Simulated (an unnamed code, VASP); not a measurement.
## Si2W in VASP and in the unnamed code

INCAR

```
  PREC = Accurate
  ENCUT = 520
  EDIFF = 1E-7
  ISMEAR = 0
  SIGMA = 0.15
  LREAL = F
  LASPH = T
  NELM = 80
  ALGO = Fast
  ISIF = 2
  LWAVE = F
  LCHARG = F
  GGA = PS
  NBANDS = 18
```

The input KPOINTS:

```
Automatic mesh
0
Gamma
  24 24 24
```

POSCAR

```
Si2W
1.0
   -1.5068337361      1.5068337361      4.4129315373
    1.5068337361     -1.5068337361      4.4129315373
    1.5068337361      1.5068337361     -4.4129315373
Si W
2 1
Direct
    0.3344989448      0.3344989448      0.0000000000
    0.6655010552      0.6655010552      0.0000000000
    0.0000000000      0.0000000000      0.0000000000
```

Input for the unnamed code:

```yaml
crystal:
  lattice:
    - [-1.5068337361, 1.5068337361, 4.4129315373]
    - [1.5068337361, -1.5068337361, 4.4129315373]
    - [1.5068337361, 1.5068337361, -4.4129315373]
  atoms:
    - { symbol: Si, position: [0.3344989448, 0.3344989448, 0.0] }
    - { symbol: Si, position: [0.6655010552, 0.6655010552, 0.0] }
    - { symbol: W, position: [0.0, 0.0, 0.0] }
basis:
  ecutwfc: 420
kpoints:
  mp_grid: { grid: [24, 24, 24] }
hamiltonian:
  xc: pbesol
scf:
  occupations: { method: gaussian, width: 0.15 }
output:
  forces: true
  stress: true
  eigenvalues: true
  write_density: true
  write_potential: true
  elf: true
  volumetric_format: npy
```

Alike in both runs: task single point; functional PBEsol; k mesh 24 × 24 × 24; occupations gaussian, width 0.15 eV; no spin polarisation.

|  | VASP | unnamed code |
| --- | --- | --- |
| version | VASP 6.6.1 | unnamed code |
| potentials or method | VASP PAW PBE potentials, release 64 (Si, W_sv) | scalar-relativistic, plane waves, PAW |
| plane-wave cutoff (eV) | 520 | 420 |
| valence electrons in the cell | 22 | 22 |

The unnamed code gave:

```
gap on the k mesh at the Fermi level (eV)                     : none
pressure (GPa)                                                : 3.2
traceless stress, the component that is largest in VASP (GPa) : -33.72
rms of the force components (eV/Å)                            : 0.119
```

Which values does VASP return?

gap on the k mesh at the Fermi level (eV): none; pressure (GPa): 3.6; traceless stress, the component that is largest in VASP (GPa): -33.80; rms of the force components (eV/Å): 0.112.

VASP's potentials were made for PBE, not for PBEsol. Atom by atom the forces differ by 0.007 eV/Å (rms over components). A gap of «none» marks a metal or a gap that the smearing closes.

Spin-orbit coupling is off throughout.

Time and hardware:

- unnamed code: 56 s of wall time on 1 thread of an Arm Neoverse V1, started by `dft run input.yaml --threads 1 --pin off --max-ram 2560MiB --backend cpu --events-out ev --progress --plain --runs-dir out`.

Each time is that of a single run on a host shared with other jobs, which can slow it. A run may also have computed things that aren't shown. The unnamed code was a development build. These times show the scale of the cost.
